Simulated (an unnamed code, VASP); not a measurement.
**One calculation of Si8N, two programs**

The input INCAR:

```
SYSTEM = Si8N
PREC = Accurate
ENCUT = 520
EDIFF = 1E-6
ISMEAR = 0
SIGMA = 0.15
LREAL = .False.
LASPH = .True.
NELM = 120
ALGO = Normal
ISIF = 2
LWAVE = .False.
LCHARG = .False.
GGA = CA
NBANDS = 28
GGA_COMPAT = .False.
```

Contents of KPOINTS:

```
regular mesh
0
Gamma
  6 6 6
  0 0 0
```

File POSCAR:

```
Si8N
1.0
    4.6579848274      2.6892887940      1.8598059153
   -4.6579848274      2.6892887940      1.8598059153
    0.0000000000     -5.3785775880      1.8598059153
Si N
8 1
Direct
    0.0230623328      0.7214165780      0.5253456073
    0.9769376672      0.2785834220      0.4746543927
    0.7155045384      0.7155045384      0.7155045384
    0.2785834220      0.4746543927      0.9769376672
    0.4746543927      0.9769376672      0.2785834220
    0.7214165780      0.5253456073      0.0230623328
    0.2844954616      0.2844954616      0.2844954616
    0.5253456073      0.0230623328      0.7214165780
    0.3214165780     -0.2746543927     -1.1769376672
```

Input for the unnamed code:

```yaml
crystal:
  lattice:
    - [4.6579848274, 2.689288794, 1.8598059153]
    - [-4.6579848274, 2.689288794, 1.8598059153]
    - [0.0, -5.378577588, 1.8598059153]
  atoms:
    - { symbol: Si, position: [0.0230623328, 0.721416578, 0.5253456073] }
    - { symbol: Si, position: [0.9769376672, 0.278583422, 0.4746543927] }
    - { symbol: Si, position: [0.7155045384, 0.7155045384, 0.7155045384] }
    - { symbol: Si, position: [0.278583422, 0.4746543927, 0.9769376672] }
    - { symbol: Si, position: [0.4746543927, 0.9769376672, 0.278583422] }
    - { symbol: Si, position: [0.721416578, 0.5253456073, 0.0230623328] }
    - { symbol: Si, position: [0.2844954616, 0.2844954616, 0.2844954616] }
    - { symbol: Si, position: [0.5253456073, 0.0230623328, 0.721416578] }
    - { symbol: "N", position: [0.321416578, -0.2746543927, -1.1769376672] }
basis:
  ecutwfc: 420
kpoints:
  mp_grid: { grid: [6, 6, 6] }
hamiltonian:
  xc: lda
  pseudopotentials: { kind: paw, paw: { folder: soft_1 } }
scf:
  occupations: { method: gaussian, width: 0.15 }
output:
  forces: true
  stress: true
  eigenvalues: true
  write_density: true
  write_potential: true
  elf: true
  volumetric_format: npy
```

Alike in both runs: task single point; functional LDA; k mesh 6 × 6 × 6; occupations gaussian, width 0.15 eV; no spin polarisation.

|  | VASP | unnamed code |
| --- | --- | --- |
| version | VASP 6.6.1 | unnamed code |
| potentials or method | VASP PAW LDA potentials, release 64 (Si, N) | scalar-relativistic, plane waves, PAW |
| plane-wave cutoff (eV) | 520 | 420 |
| valence electrons in the cell | 37 | 37 |

```csv
,VASP,unnamed code,unnamed code less VASP
gap on the k mesh at the Fermi level (eV),none,none,-
pressure (GPa),3.0,2.9,-0.08
"traceless stress, the component that is largest in VASP (GPa)",2.15,2.15,0.000
rms of the force components (eV/Å),0.607,0.606,-0.0006
```

The unnamed code warns that its potentials were made for another functional, while VASP's fit it. LDA's correlation is that of Perdew and Zunger in VASP and of Perdew and Wang (1992) in the unnamed code. Atom by atom the forces differ by 0.007 eV/Å (rms over components). A gap of «none» marks a metal or a gap that the smearing closes.

How long it took:

|  | unnamed code | VASP |
| --- | --- | --- |
| wall time | 14 s | not given |
| run on | 4 threads | 1 core |
| processor | Arm Neoverse V2 | virtual AMD Turin |
| launch command | `dft run input.yaml --threads 4 --pin off --max-ram 8192MiB --backend cpu --events-out ev --progress --plain --runs-dir out` | `mpirun -np 1 vasp_std > vasp.out` |

Each run was timed once on a shared host, so it is rough. A run may also have computed things that aren't shown. The unnamed code was a development build. These times show the scale of the cost.
